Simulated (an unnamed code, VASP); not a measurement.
Given: the input of a run of VASP 6.6.1 on WS2.

The input INCAR:

```
PREC     = Accurate       # precision mode
ENCUT    = 520            # plane-wave cutoff, eV
EDIFF    = 1E-7           # SCF threshold, eV
ISMEAR   = -1             # smearing method
SIGMA    = 0.05           # smearing width, eV
LREAL    = False          # projectors in reciprocal space
LASPH    = True           # aspherical terms in the spheres
NELM     = 300            # most SCF steps
ALGO     = All            # electronic algorithm
ISIF     = 3              # what is computed and relaxed
LWAVE    = False          # write WAVECAR
LCHARG   = False          # write CHGCAR
GGA      = RE             # functional
IBRION   = 2              # ionic algorithm
NSW      = 60             # ionic steps
EDIFFG   = -0.01          # ionic threshold
GGA_COMPAT= False        
NELMIN   = 4            
ISEARCH  = 1            
KPAR     = 4
```

Contents of KPOINTS:

```
regular mesh
0
Gamma
  7 7 1
```

File POSCAR:

```
WS2
1.0
    3.1829541699      0.0000000000      0.0000000000
   -1.5914770850      2.7565191702      0.0000000000
    0.0000000000      0.0000000000     28.5322178600
W S
3 6
Direct
    0.6666666667      0.3333333333      0.4343616800
    0.6666666667      0.3333333333      0.8855337800
    0.0000000000      0.0000000000      0.6592864300
    0.6666666667      0.3333333333      0.6046252100
    0.0000000000      0.0000000000      0.3797102500
    0.0000000000      0.0000000000      0.8308482800
    0.6666666667      0.3333333333      0.7139522100
    0.0000000000      0.0000000000      0.4890304200
    0.0000000000      0.0000000000      0.9401857300
```

Potentials or basis: VASP PAW PBE potentials, release 64 (W_sv, S).

Run with:

```console
$ cat potpaw_PBE.64/W_sv/POTCAR potpaw_PBE.64/S/POTCAR > POTCAR
$ mpirun -np 4 vasp_std > vasp.out
```

**Question.** Translate it to the unnamed code. Potentials there: unnamed-code PAW.

**Answer.** As run (the cutoff follows the program's own potentials):

Contents of input.yaml:

```yaml
crystal:
  lattice:
    - [3.1829541699, 0.0, 0.0]
    - [-1.591477085, 2.7565191702, 0.0]
    - [0.0, 0.0, 28.53221786]
  atoms:
    - { symbol: W, position: [0.6666666667, 0.3333333333, 0.43436168] }
    - { symbol: W, position: [0.6666666667, 0.3333333333, 0.88553378] }
    - { symbol: W, position: [0.0, 0.0, 0.65928643] }
    - { symbol: S, position: [0.6666666667, 0.3333333333, 0.60462521] }
    - { symbol: S, position: [0.0, 0.0, 0.37971025] }
    - { symbol: S, position: [0.0, 0.0, 0.83084828] }
    - { symbol: S, position: [0.6666666667, 0.3333333333, 0.71395221] }
    - { symbol: S, position: [0.0, 0.0, 0.48903042] }
    - { symbol: S, position: [0.0, 0.0, 0.94018573] }
hamiltonian:
  xc: revpbe
  pseudopotentials: { kind: paw }
kpoints:
  mp_grid: { grid: [7, 7, 1] }
scf:
  occupations: { method: fermi_dirac, width: 0.05 }
output:
  forces: true
  stress: true
  eigenvalues: true
relax:
  f_tol: 0.01
  max_steps: 40
  cell: { stress_tol: 0.05 }
```

Potentials or basis: unnamed-code PAW.

The run is started by

```bash
$ dft run input.yaml --threads 4 --pin off --max-ram 11264MiB --backend cpu --events-out ev --progress --plain --runs-dir out
```

Both were run:

|  | VASP | unnamed code | unnamed code less VASP |
| --- | --- | --- | --- |
| gap on the k mesh at the Fermi level, each at its own relaxed structure (eV) | 1.95 | 2.03 | +0.080 |
| relaxed volume (Å³/atom) | 34.57 | 27.23 | -7.343 |
| relaxed length of the cell vector where the two differ most in proportion (Å) | 34.992 | 27.552 | -7.4392 |

VASP's potentials were made for PBE, not for revPBE. One of these differences is far larger than is usual between the two programs; its cause wasn't traced.

Spin-orbit coupling is off throughout. Noted on VASP's run: the volume moved by over 15 %. Noted on the unnamed code's run: odd divisions of the mesh miss points on the zone boundary, where band edges often lie, so the gap on the mesh can be too wide; the plane-wave basis is chosen anew once the cell has moved, so the energies of steps on either side of that aren't comparable.

Cost of the runs:

|  | VASP | unnamed code |
| --- | --- | --- |
| wall time | not given | 98 s |
| run on | 4 cores (one MPI rank each) | 4 threads |
| processor | Intel Xeon 6975P-C (Granite Rapids) | Arm Neoverse V1 |
| launch command | `mpirun -np 4 vasp_std > vasp.out` | `dft run input.yaml --threads 4 --pin off --max-ram 11264MiB --backend cpu --events-out ev --progress --plain --runs-dir out` |

Each run was timed once on a shared host, so it is rough. The unnamed code's time covers its whole relaxation, of 26 steps. The unnamed code was a development build.
